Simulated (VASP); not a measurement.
Here is a VASP 6.6.1 calculation.

File INCAR:

```
SYSTEM = K3Rb
PREC = Accurate
ENCUT = 500
EDIFF = 1E-6
ISMEAR = -1
SIGMA = 0.1
LREAL = .False.
LASPH = .True.
NELM = 120
ALGO = Normal
ISIF = 2
LWAVE = .False.
LCHARG = .False.
GGA = CA
NBANDS = 26
GGA_COMPAT = .False.
```

File KPOINTS:

```
regular mesh
0
Gamma
  4 4 4
  0 0 0
```

The input POSCAR:

```
K3Rb
1.0
    0.0000000000      5.4521046300      5.4521046300
    5.4521046300      0.0000000000      5.4521046300
    5.4521046300      5.4521046300      0.0000000000
K Rb
3 1
Direct
    0.2500000005      0.2500000005      0.2500000005
    0.7499999995      0.7499999995      0.7499999995
    0.5000000000      0.5000000000      0.5000000000
    0.0000000000      0.0000000000      0.0000000000
```

Potentials or basis: VASP PAW LDA potentials, release 64 (K_sv, Rb_sv).

Launch:

```bash
$ cat potpaw_LDA.64/K_sv/POTCAR potpaw_LDA.64/Rb_sv/POTCAR > POTCAR
$ mpirun -np 1 vasp_std > vasp.out
```

Task: What does it give for the pressure?

Result: -0.5 GPa.

Task: Estimate the band gap on the k mesh.

Result: Zero (bands 18 and 19 overlap by 1.66 eV).

Timing: the LDA single point behind this (4 atoms in its input) took 61 s on one MPI rank of Intel Xeon (Emerald Rapids). The host was shared with other jobs.
